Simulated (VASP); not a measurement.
Set up this calculation in VASP 6.6.1, as the native input.

```yaml
Task: single point
Functional: PBE
Potentials_or_basis: VASP PAW PBE potentials, release 64 (P)
Cutoff: 520 eV
k_mesh: 16 × 16 × 16
Occupations: gaussian, width 0.1 eV
Spin: no spin polarisation
Dipole_correction: no
Further_INCAR_settings: ALGO = Normal; EDIFF = 1e-06; NBANDS = 14
```

The structure of P lies in POSCAR:

```
P
1.0
   -1.9898685234      1.9898685234      4.2414656414
    1.9898685234     -1.9898685234      4.2414656414
    1.9898685234      1.9898685234     -4.2414656414
P
3
Direct
    0.3776748186      0.3776748186      0.0000000000
    0.7500000000      0.2500000000      0.5000000000
    0.6223251814      0.6223251814      0.0000000000
```

The cell was generated, and may not be a known phase.

The input as run:

INCAR

```
SYSTEM = P
ALGO     = Normal         ! electronic algorithm
EDIFF    = 1E-6           ! SCF threshold, eV
ENCUT    = 520            ! plane-wave cutoff, eV
GGA      = PE             ! functional
ISIF     = 2              ! what is computed and relaxed
ISMEAR   = 0              ! smearing method
LASPH    = .True.         ! aspherical terms in the spheres
LCHARG   = .False.        ! write CHGCAR
LREAL    = .False.        ! projectors in reciprocal space
LWAVE    = .False.        ! write WAVECAR
NBANDS   = 14             ! bands
NELM     = 100            ! most SCF steps
PREC     = Accurate       ! precision mode
SIGMA    = 0.1            ! smearing width, eV
```

KPOINTS

```
k-points
0
Gamma
  16 16 16
  0 0 0
```

Potentials or basis: VASP PAW PBE potentials, release 64 (P).

Run with:

```console
$ cat potpaw_PBE.64/P/POTCAR > POTCAR
$ mpirun -np 1 vasp_std > vasp.out
```

It gave:

```yaml
Pressure: -0.3 GPa
Largest_force: 0.035 eV/Å
Band_gap_on_the_k_mesh: zero (an odd number of electrons rules out a gap without spin polarisation)
```

Caveat: an odd number of electrons without spin polarisation forces a metal; a magnetic or distorted state may lie lower.

Wall time 3.1 min on 1 thread of Intel(R) Xeon(R) 6975P-C (Granite Rapids) (shared host), peak memory 0.39 GiB.
